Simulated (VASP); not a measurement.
# Cr (Im-3m) in VASP: relaxation of cell and atoms with PBE

Aim: the relaxation of cell and atoms of Cr with PBE.

All numbers are computed with VASP 6.6.1; they aren't measurements. Logs are shortened: lines on timing, memory, paths and dates and some standing lists are left out, and cuts for length are marked.

### Step 1. The cell of the first run

It takes space group Im-3m (No. 229, cubic). Conventional cell: a = 2.880 Å, b = 2.880 Å, c = 2.880 Å, α = 90.00°, β = 90.00°, γ = 90.00°. Within 3.3 Å of Cr (site symmetry m-3m) lie 14 Cr at 2.49 to 2.88 Å.

### Step 2. Relaxation of cell and atoms, PBE, target pressure 10 GPa, at which the enthalpy is minimised

INCAR reads:

```
PREC = Accurate ; ENCUT = 600
EDIFF = 1E-6 ; ISMEAR = 0
SIGMA = 0.1 ; LREAL = False
LASPH = True ; NELM = 60
ALGO = Fast ; ISIF = 3
LWAVE = False ; LCHARG = False
GGA = PE ; IBRION = 2
NSW = 80 ; EDIFFG = -0.003
PSTRESS = 100.0
```

KPOINTS reads:

```
regular mesh
0
Gamma
  38 38 38
```

POSCAR reads:

```
Cr
1.0
    2.8800000000      0.0000000000      0.0000000000
    0.0000000000      2.8800000000      0.0000000000
    0.0000000000      0.0000000000      2.8800000000
Cr
2
Direct
    0.0000000000      0.0000000000      0.0000000000
    0.5000000000      0.5000000000      0.5000000000
```

Potentials or basis: VASP PAW PBE potentials, release 64 (Cr_pv).

The run is started by

```bash
> cat potpaw_PBE.64/Cr_pv/POTCAR > POTCAR
> mpirun -np 1 vasp_std > vasp.out
```

OUTCAR:

```text
PREC = Accurate
   ENCUT = 600
   EDIFF = 1E-6
   ISMEAR = 0
   LREAL = False
   LASPH = True
   NELM = 60
   ISIF = 3
   GGA = PE
   IBRION = 2
   NSW = 80
   EDIFFG = -0.003
   PSTRESS = 100.0

 ion  position               nearest neighbor table
   1  0.000  0.000  0.000-   2 2.49   2 2.49   2 2.49   2 2.49   2 2.49   2 2.49   2 2.49   2 2.49

   2  0.500  0.500  0.500-   1 2.49   1 2.49   1 2.49   1 2.49   1 2.49   1 2.49   1 2.49   1 2.49

  LATTYP: Found a simple cubic cell.
 ALAT       =     2.8800000000

  Lattice vectors:

 A1 = (   2.8800000000,   0.0000000000,   0.0000000000)
 A2 = (   0.0000000000,   2.8800000000,   0.0000000000)
 A3 = (   0.0000000000,   0.0000000000,   2.8800000000)

Analysis of symmetry for initial positions (statically):
=====================================================================
 Subroutine PRICEL returns following result:

  LATTYP: Found a body centered cubic cell.
 ALAT       =     2.8800000000

  Lattice vectors:

 A1 = (   1.4400000000,   1.4400000000,  -1.4400000000)
 A2 = (  -1.4400000000,   1.4400000000,   1.4400000000)
 A3 = (   1.4400000000,  -1.4400000000,   1.4400000000)

   2 primitive cells build up your supercell.

 Routine SETGRP: Setting up the symmetry group for a
 simple cubic supercell.

 Subroutine GETGRP returns: Found 48 space group operations
 (whereof 48 operations were pure point group operations)
 out of a pool of 48 trial point group operations.

The static configuration has the point symmetry O_h .

Analysis of symmetry for dynamics (positions and initial velocities):
=====================================================================
 Subroutine PRICEL returns following result:

  LATTYP: Found a body centered cubic cell.
 ALAT       =     2.8800000000

  Lattice vectors:

 A1 = (   1.4400000000,   1.4400000000,  -1.4400000000)
 A2 = (  -1.4400000000,   1.4400000000,   1.4400000000)
 A3 = (   1.4400000000,  -1.4400000000,   1.4400000000)

   2 primitive cells build up your supercell.

 Routine SETGRP: Setting up the symmetry group for a
 simple cubic supercell.

 Subroutine GETGRP returns: Found 48 space group operations
 (whereof 48 operations were pure point group operations)
[... 103 lines left out ...]
   NSW    =     80    number of steps for IOM
   IBRION =      2    ionic relax: 0-MD 1-quasi-New 2-CG
   NFREE  =      1    steps in history (QN), initial steepest desc. (CG)
   ISIF   =      3    stress and relaxation
   ISYM   =      2    0-nonsym 1-usesym 2-fastsym
   POTIM  = 0.5000    time-step for ionic-motion
   TEBEG  =    0.0;   TEEND  =   0.0 temperature during run
   PSTRESS=  100.0 pullay stress
   NELECT =      24.0000    total number of electrons
   NUPDOWN=      -1.0000    fix difference up-down
   EMIN   =  10.00;   EMAX   =-10.00  energy-range for DOS
   EFERMI =   0.00;   METHOD = LEGACY
   ISMEAR =     0;   SIGMA  =   0.10  broadening in eV -4-tet -1-fermi 0-gaus
   EFERMI_NEDOS =   21; number of points for ismear=-14 and -15
   IALGO  =     68    algorithm
   IMIX   =      4    mixing-type and parameters
     AMIX     =   0.40;   BMIX     =  1.00
     AMIX_MAG =   1.60;   BMIX_MAG =  1.00
  volume/ion in A,a.u.               =      11.94        80.60
  Fermi-wavevector in a.u.,A,eV,Ry     =   1.639656  3.098501 36.578882  2.688472
  Thomas-Fermi vector in A             =   2.730425
   LORBIT       =      0    0 simple, 1 ext, 2 COOP (PROOUT), +10 PAW based schemes
   GGA     = PE    functional components
   LHFCALC =     F    Hartree Fock is set to
   AEXX    =    0.0000 exact exchange contribution
   IVDW    =     0    specifies the selected vdW correction
   LEPSILON=     F    determine dielectric tensor
   LRPA    =     F    only Hartree local field effects (RPA)
 conjugate gradient relaxation of ions
 non-spin polarized calculation
 RMM-DIIS sequential band-by-band and
 Gauss-broadening in eV      SIGMA  =   0.10
  energy-cutoff  :      600.00
  volume of cell :       23.89
 maximum number of plane-waves:       840
 NGX is ok and might be reduce to    24

--------------------------------------- Ionic step        1  -------------------------------------------

 number of electron      23.9999979 magnetization

 Free energy of the ion-electron system (eV)
  ---------------------------------------------------
  ext. energy  EPLUGINS =         0.00000000
  ---------------------------------------------------
  free energy    TOTEN  =       -19.01243048 eV

  energy without entropy =      -19.00530766  energy(sigma->0) =      -19.00886907

------------------------ aborting loop because EDIFF is reached ----------------------------------------

  FORCE on cell =-STRESS in cart. coord.  units (eV):
  Direction    XX          YY          ZZ          XY          YZ          ZX
  --------------------------------------------------------------------------------------
  -------------------------------------------------------------------------------------
  Total       -1.2867166     -1.2867166     -1.2867166      0.0000000      0.0000000     -0.0000000
  in kB      -86.3010364    -86.3010364    -86.3010364      0.0000000      0.0000000     -0.0000000
  external PRESSURE =    -186.3010364 kB  Pullay stress =     100.0000000 kB
[... 101 lines left out ...]
--------------------------------------- Ionic step        4  -------------------------------------------

 number of electron      24.0000017 magnetization

 Free energy of the ion-electron system (eV)
  ---------------------------------------------------
  ext. energy  EPLUGINS =         0.00000000
  ---------------------------------------------------
  free energy    TOTEN  =       -19.01128671 eV

  energy without entropy =      -19.00460315  energy(sigma->0) =      -19.00794493

 E-fermi :  11.5372     XC(G=0): -13.8950

 val. band max:       11.5369428802   @ k =   0.4737   0.1316   0.0789
 cond. band min:      11.5372354341   @ k =   0.2368   0.1842   0.0263
 fundamental gap:      0.0002925539
 Fermi energy:        11.5371814312

 k-point     1 :       0.0000    0.0000    0.0000
  band No.  band energies     occupation
      1     -31.8576      2.00000
      2     -31.8576      2.00000
      3     -31.8576      2.00000
      4     -31.1536      2.00000
      5     -31.1536      2.00000
      6     -31.1536      2.00000
[... 433 lines left out ...]
      3     -31.8308      2.00000
      4     -31.2026      2.00000
      5     -31.1725      2.00000
      6     -31.1667      2.00000
[... 8 lines left out ...]
     15      13.7142      0.00000
     16      13.7502      0.00000

 [... further k-points ...]

------------------------ aborting loop because EDIFF is reached ----------------------------------------

  FORCE on cell =-STRESS in cart. coord.  units (eV):
  Direction    XX          YY          ZZ          XY          YZ          ZX
  --------------------------------------------------------------------------------------
  -------------------------------------------------------------------------------------
  Total        1.3925785      1.3925785      1.3925785      0.0000000     -0.0000000      0.0000000
  in kB      100.3011243    100.3011243    100.3011243      0.0000000     -0.0000000      0.0000000
  external PRESSURE =       0.3011243 kB  Pullay stress =     100.0000000 kB
[... 21 lines left out ...]
  energy  without entropy=      -19.0046031457  energy(sigma->0) =      -19.00794493

  enthalpy is  TOTEN    =       -17.6228890022 eV   P V=        1.3883977077

 reached required accuracy - stopping structural energy minimisation
```

OSZICAR:

```text
N       E                     dE             d eps       ncg     rms          rms(c)
DAV:   1     0.248528209528E+03    0.24853E+03   -0.15522E+04 49288   0.203E+03
DAV:   2    -0.135585573321E+02   -0.26209E+03   -0.26034E+03 51480   0.526E+02
DAV:   3    -0.223430619943E+02   -0.87845E+01   -0.86869E+01 65384   0.108E+02
DAV:   4    -0.224622695035E+02   -0.11921E+00   -0.11916E+00 57552   0.131E+01
[... 49 lines left out ...]
RMM:   2    -0.190112510982E+02    0.10044E-02   -0.55275E-03 50195   0.821E-01    0.501E-02
RMM:   3    -0.190112930390E+02   -0.41941E-04   -0.71478E-04 50117   0.158E-01    0.273E-02
RMM:   4    -0.190112868531E+02    0.61859E-05   -0.69798E-05 50588   0.950E-02    0.120E-02
RMM:   5    -0.190112868146E+02    0.38502E-07   -0.16504E-05 47215   0.379E-02    0.421E-03
RMM:   6    -0.190112867099E+02    0.10475E-06   -0.62897E-06 36722   0.230E-02
   4 F= -.17622889E+02 E0= -.17619547E+02  d E =-.101422E+00
```

It took 33 min on 1 thread of Oxide Virtual Turin-like, shared host; peak memory 0.67 GiB.

What came out:

```yaml
Free_energy: -19.0113 eV
Relaxed_volume: 11.12 Å³/atom
Relaxed_cell: a = 2.812 Å, b = 2.812 Å, c = 2.812 Å, α = 90.00°, β = 90.00°, γ = 90.00°
Space_group_after_relaxing_to_0.1_Å: Im-3m (No. 229)
Energy_change_on_relaxing_the_run_minimises_the_enthalpy: +0.6 meV/atom
Ionic_steps: 4
Pressure_after_relaxing: 10.0 GPa
Band_gap_on_the_k_mesh: zero (bands 12 and 13 overlap by 1.63 eV)
```

Step by step:
```csv
step,energy change (eV),largest force (eV/Å),pressure (GPa),volume (Å³)
1,0.0000,0.0000,-8.63,23.89
2,0.6080,0.0000,65.92,19.40
3,-0.0010,0.0000,9.41,22.28
4,0.0011,0.0000,10.03,22.24
```

Final structure:
```
CELL_PARAMETERS angstrom
2.81239 0.00000 0.00000
0.00000 2.81239 0.00000
0.00000 0.00000 2.81239
ATOMIC_POSITIONS crystal
Cr 0.00000 0.00000 0.00000
Cr 0.50000 0.50000 0.50000
```

Caveat: the cell is relaxed towards a set pressure, so the run minimises the enthalpy, not the energy; the run has no spin polarisation. Spin polarisation is off, so any magnetic state and its effect on volume and gap are missing.
